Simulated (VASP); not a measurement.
# SrO (Fm-3m) in VASP: notebook

SrO is run at these levels: PBE; tasks: single point, relaxation of cell and atoms.

Program: VASP 6.6.1. These are calculated values, not measurements. Logs are shortened: lines on timing, memory, paths and dates and some standing lists are left out, and cuts for length are marked.

### Step 1. The cell of the first run

Symmetry: Fm-3m, No. 225, cubic system. The conventional cell has a = 5.195 Å, b = 5.195 Å, c = 5.195 Å, α = 90.00°, β = 90.00°, γ = 90.00°. Sr (site symmetry m-3m) has 6 O at 2.60 Å within 3.4 Å. Within 3.4 Å of O (site symmetry m-3m) lie 6 Sr at 2.60 Å.

### Step 2. Single point, PBE

INCAR

```
SYSTEM = SrO
PREC = Accurate ; ENCUT = 600
EDIFF = 1E-6 ; ISMEAR = 0
SIGMA = 0.01 ; LREAL = .FALSE.
LASPH = .TRUE. ; NELM = 120
ALGO = Normal ; ISIF = 2
LWAVE = .FALSE. ; LCHARG = .FALSE.
GGA = PE ; NBANDS = 15
GGA_COMPAT = .FALSE.
```

KPOINTS

```
Automatic mesh
0
G
  8 8 8
  0 0 0
```

POSCAR

```
SrO
1.0
    0.0000000000      2.5973445128      2.5973445128
    2.5973445128      0.0000000000      2.5973445128
    2.5973445128      2.5973445128      0.0000000000
Sr O
1 1
Direct
    0.5000000000      0.5000000000      0.5000000000
    0.0000000000      0.0000000000      0.0000000000
```

Potentials or basis: VASP PAW PBE potentials, release 64 (Sr_sv, O).

Started as:

```sh
> cat potpaw_PBE.64/Sr_sv/POTCAR potpaw_PBE.64/O/POTCAR > POTCAR
> mpirun -np 1 vasp_std > vasp.out
```

OUTCAR:

```text
SYSTEM = SrO
   PREC = Accurate
   ENCUT = 600
   EDIFF = 1E-6
   ISMEAR = 0
   LREAL = .FALSE.
   LASPH = .TRUE.
   NELM = 120
   ISIF = 2
   GGA = PE

 ion  position               nearest neighbor table
   1  0.500  0.500  0.500-   2 2.60   2 2.60   2 2.60   2 2.60   2 2.60   2 2.60
   2  0.000  0.000  0.000-   1 2.60   1 2.60   1 2.60   1 2.60   1 2.60   1 2.60

  LATTYP: Found a face centered cubic cell.
 ALAT       =     5.1946890256

  Lattice vectors:

 A1 = (   0.0000000000,   2.5973445128,   2.5973445128)
 A2 = (   2.5973445128,   0.0000000000,   2.5973445128)
 A3 = (   2.5973445128,   2.5973445128,   0.0000000000)

Analysis of symmetry for initial positions (statically):
=====================================================================
 Subroutine PRICEL returns:
 Original cell was already a primitive cell.

 Routine SETGRP: Setting up the symmetry group for a
 face centered cubic supercell.

 Subroutine GETGRP returns: Found 48 space group operations
 (whereof 48 operations were pure point group operations)
 out of a pool of 48 trial point group operations.

The static configuration has the point symmetry O_h .

Analysis of symmetry for dynamics (positions and initial velocities):
=====================================================================
 Subroutine PRICEL returns:
 Original cell was already a primitive cell.

 Routine SETGRP: Setting up the symmetry group for a
 face centered cubic supercell.

 Subroutine GETGRP returns: Found 48 space group operations
 (whereof 48 operations were pure point group operations)
 out of a pool of 48 trial point group operations.

The dynamic configuration has the point symmetry O_h .

 Subroutine INISYM returns: Found 48 space group operations
 (whereof 48 operations are pure point group operations),
 and found     1 'primitive' translations

----------------------------------------------------------------------------------------

                                     Primitive cell

  volume of cell :      35.0444

  direct lattice vectors                    reciprocal lattice vectors
     0.000000000  2.597344513  2.597344513    -0.192504305  0.192504305  0.192504305
     2.597344513  0.000000000  2.597344513     0.192504305 -0.192504305  0.192504305
     2.597344513  2.597344513  0.000000000     0.192504305  0.192504305 -0.192504305

  length of vectors
     3.673199836  3.673199836  3.673199836     0.333427237  0.333427237  0.333427237

  position of ions in fractional coordinates (direct lattice)
[... 85 lines left out ...]
   ISIF   =      2    stress and relaxation
   ISYM   =      2    0-nonsym 1-usesym 2-fastsym
   POTIM  = 0.5000    time-step for ionic-motion
   TEBEG  =    0.0;   TEEND  =   0.0 temperature during run
   PSTRESS=    0.0 pullay stress
   NELECT =      16.0000    total number of electrons
   NUPDOWN=      -1.0000    fix difference up-down
   EMIN   =  10.00;   EMAX   =-10.00  energy-range for DOS
   EFERMI =   0.00;   METHOD = LEGACY
   ISMEAR =     0;   SIGMA  =   0.01  broadening in eV -4-tet -1-fermi 0-gaus
   EFERMI_NEDOS =   21; number of points for ismear=-14 and -15
   IALGO  =     38    algorithm
   IMIX   =      4    mixing-type and parameters
     AMIX     =   0.40;   BMIX     =  1.00
     AMIX_MAG =   1.60;   BMIX_MAG =  1.00
  volume/ion in A,a.u.               =      17.52       118.25
  Fermi-wavevector in a.u.,A,eV,Ry     =   1.260594  2.382177 21.620984  1.589097
  Thomas-Fermi vector in A             =   2.394096
   LORBIT       =      0    0 simple, 1 ext, 2 COOP (PROOUT), +10 PAW based schemes
   GGA     = PE    functional components
   LHFCALC =     F    Hartree Fock is set to
   AEXX    =    0.0000 exact exchange contribution
   IVDW    =     0    specifies the selected vdW correction
   LEPSILON=     F    determine dielectric tensor
   LRPA    =     F    only Hartree local field effects (RPA)
 non-spin polarized calculation
 Gauss-broadening in eV      SIGMA  =   0.01
  energy-cutoff  :      600.00
  volume of cell :       35.04
 maximum number of plane-waves:      1211
 NGX is ok and might be reduce to    30

 number of electron      16.0000000 magnetization

 Free energy of the ion-electron system (eV)
  ---------------------------------------------------
  ext. energy  EPLUGINS =         0.00000000
  ---------------------------------------------------
  free energy    TOTEN  =       -12.05627301 eV

  energy without entropy =      -12.05627301  energy(sigma->0) =      -12.05627301

 E-fermi :   1.5953     XC(G=0):  -9.8826

 val. band max:        1.5200510165   @ k =   0.0000   0.0000   0.0000
 cond. band min:       4.8015611622   @ k =   0.5000   0.5000   0.0000
 fundamental gap:      3.2815101457
 Fermi energy:         1.5952524022

 k-point     1 :       0.0000    0.0000    0.0000
  band No.  band energies     occupation
      1     -30.9771      2.00000
      2     -13.5314      2.00000
      3     -12.6452      2.00000
      4     -12.6452      2.00000
      5     -12.6452      2.00000
      6       1.5201      2.00000
      7       1.5201      2.00000
      8       1.5201      2.00000
      9       5.2891      0.00000
     10       7.6632      0.00000
     11       7.6632      0.00000
     12       7.6632      0.00000
     13       9.7624      0.00000
     14       9.7624      0.00000
[... 401 lines left out ...]
      2     -14.7025      2.00000
      3     -12.9960      2.00000
      4     -12.8514      2.00000
      5     -11.8009      2.00000
      6      -0.0179      2.00000
      7       0.6848      2.00000
      8       0.7486      2.00000
      9       7.7762      0.00000
     10       8.1311      0.00000
     11      10.5728      0.00000
     12      10.8206      0.00000
     13      12.8295      0.00000
     14      14.1280      0.00000
     15      14.4968      0.00000

 [... further k-points ...]
[... 5 lines left out ...]
  --------------------------------------------------------------------------------------
  -------------------------------------------------------------------------------------
  Total        0.0957494      0.0957494      0.0957494      0.0000000      0.0000000     -0.0000000
  in kB        4.3775183      4.3775183      4.3775183      0.0000000      0.0000000     -0.0000000
  external PRESSURE =       4.3775183 kB  Pullay stress =       0.0000000 kB

 VOLUME and BASIS-vectors are now :
 -----------------------------------------------------------------------------
  energy-cutoff  :      600.00
  volume of cell :       35.04
      direct lattice vectors                 reciprocal lattice vectors
     0.000000000  2.597344513  2.597344513    -0.192504305  0.192504305  0.192504305
     2.597344513  0.000000000  2.597344513     0.192504305 -0.192504305  0.192504305
     2.597344513  2.597344513  0.000000000     0.192504305  0.192504305 -0.192504305

 POSITION                                       TOTAL-FORCE (eV/Angst)
 -----------------------------------------------------------------------------------
      2.59734      2.59734      2.59734        -0.000000     -0.000000     -0.000000
      0.00000      0.00000      0.00000         0.000000      0.000000      0.000000
 -----------------------------------------------------------------------------------
    total drift:                               -0.000000      0.000000      0.000000

  FREE ENERGIE OF THE ION-ELECTRON SYSTEM (eV)
  ---------------------------------------------------
  free  energy   TOTEN  =       -12.0562730082 eV

  energy  without entropy=      -12.0562730082  energy(sigma->0) =      -12.05627301
```

OSZICAR:

```text
N       E                     dE             d eps       ncg     rms          rms(c)
DAV:   1     0.686539847115E+02    0.68654E+02   -0.86156E+03   870   0.113E+03
DAV:   2    -0.102968472947E+02   -0.78951E+02   -0.71308E+02  1194   0.228E+02
DAV:   3    -0.141961071905E+02   -0.38993E+01   -0.38738E+01  1389   0.433E+01
DAV:   4    -0.142535397044E+02   -0.57433E-01   -0.57428E-01  1037   0.406E+00
DAV:   5    -0.142541580693E+02   -0.61836E-03   -0.61836E-03  1164   0.325E-01    0.156E+01
DAV:   6    -0.122162483897E+02    0.20379E+01   -0.67902E+00   884   0.193E+01    0.183E+01
DAV:   7    -0.120657949435E+02    0.15045E+00   -0.31938E-01  1003   0.498E+00    0.106E+01
DAV:   8    -0.120544863294E+02    0.11309E-01   -0.12311E-01  1108   0.353E+00    0.382E-01
DAV:   9    -0.120556475662E+02   -0.11612E-02   -0.61638E-03  1070   0.502E-01    0.236E-01
DAV:  10    -0.120560971788E+02   -0.44961E-03   -0.45084E-04   989   0.203E-01    0.917E-02
DAV:  11    -0.120562542003E+02   -0.15702E-03   -0.16341E-04   926   0.954E-02    0.281E-02
DAV:  12    -0.120562730383E+02   -0.18838E-04   -0.28949E-05   947   0.397E-02    0.260E-02
DAV:  13    -0.120562730082E+02    0.30107E-07   -0.18663E-06   989   0.120E-02
   1 F= -.12056273E+02 E0= -.12056273E+02  d E =-.909378E-29
```

Run time: 37 s. Hardware: 1 thread of Intel Xeon 8259CL, shared host; peak memory 0.18 GiB.

Results:

```
Free energy            : -12.0563 eV
Pressure               : 0.4 GPa
Band gap on the k mesh : 3.28 eV (least direct gap 3.39 eV)
```

### Step 3. Relaxation of cell and atoms, PBE

This run uses another cell than the first one, of 16.90 Å³/atom.

INCAR

```
SYSTEM = SrO
  ALGO = Normal
  EDIFF = 1E-7
  EDIFFG = -0.03
  ENCUT = 600
  GGA = PE
  GGA_COMPAT = .False.
  IBRION = 2
  ISIF = 3
  ISMEAR = 0
  LASPH = .True.
  LCHARG = .False.
  LREAL = .False.
  LWAVE = .False.
  NELM = 120
  NELMIN = 4
  NSW = 80
  PREC = Accurate
  SIGMA = 0.01
```

KPOINTS

```
k-points
0
Gamma
  8 8 8
  0 0 0
```

POSCAR

```
SrO
1.0
    0.0000000000      2.5663000000      2.5663000000
    2.5663000000      0.0000000000      2.5663000000
    2.5663000000      2.5663000000      0.0000000000
Sr O
1 1
Direct
    0.5000000000      0.5000000000      0.5000000000
    0.0000000000      0.0000000000      0.0000000000
```

Potentials or basis: VASP PAW PBE potentials, release 64 (Sr_sv, O).

Started as:

```sh
> cat potpaw_PBE.64/Sr_sv/POTCAR potpaw_PBE.64/O/POTCAR > POTCAR
> mpirun -np 1 vasp_std > vasp.out
```

Run time: 79 s. Hardware: 1 thread of Intel Xeon 8259CL, shared host; peak memory 0.18 GiB.

It converged, with:

```yaml
Free_energy: -12.0551 eV
Relaxed_volume: 17.62 Å³/atom
Relaxed_cell: a = 3.680 Å, b = 3.680 Å, c = 3.680 Å, α = 60.00°, β = 60.00°, γ = 60.00°
Space_group_after_relaxing_to_0.1_Å: Fm-3m (No. 225)
Energy_gained_by_relaxing: 8.2 meV/atom
Ionic_steps: 3
Pressure_after_relaxing: 0.0 GPa
Band_gap_on_the_k_mesh: 3.28 eV (least direct gap 3.39 eV)
```

Step by step:
| step | energy change (eV) | largest force (eV/Å) | pressure (GPa) | volume (Å³) |
| --- | --- | --- | --- | --- |
| 1 | 0.0000 | 0.0000 | 3.83 | 33.80 |
| 2 | -0.0140 | 0.0000 | -1.33 | 35.82 |
| 3 | -0.0165 | 0.0000 | 0.01 | 35.23 |

Final structure:
```
Sr O
1.0
     0.00000    2.60197    2.60197
     2.60197    0.00000    2.60197
     2.60197    2.60197    0.00000
Sr O
1 1
Direct
  0.50000 0.50000 0.50000
  0.00000 0.00000 0.00000
```

Levels at points of the mesh, in eV from the valence-band top:
```
           k point  band 5  band 6  band 7  band 8  band 9  band 10  band 11  band 12
(0.00, 0.00, 0.00)  -14.19    0.00    0.00    0.00    3.73     6.13     6.13     6.13
(0.50, 0.00, 0.00)  -13.01   -2.10   -1.07   -1.07    6.40     8.17     8.64     8.64
(0.50, 0.50, 0.00)  -14.52   -0.49   -0.11   -0.11    3.28     7.53     9.94    10.06
```
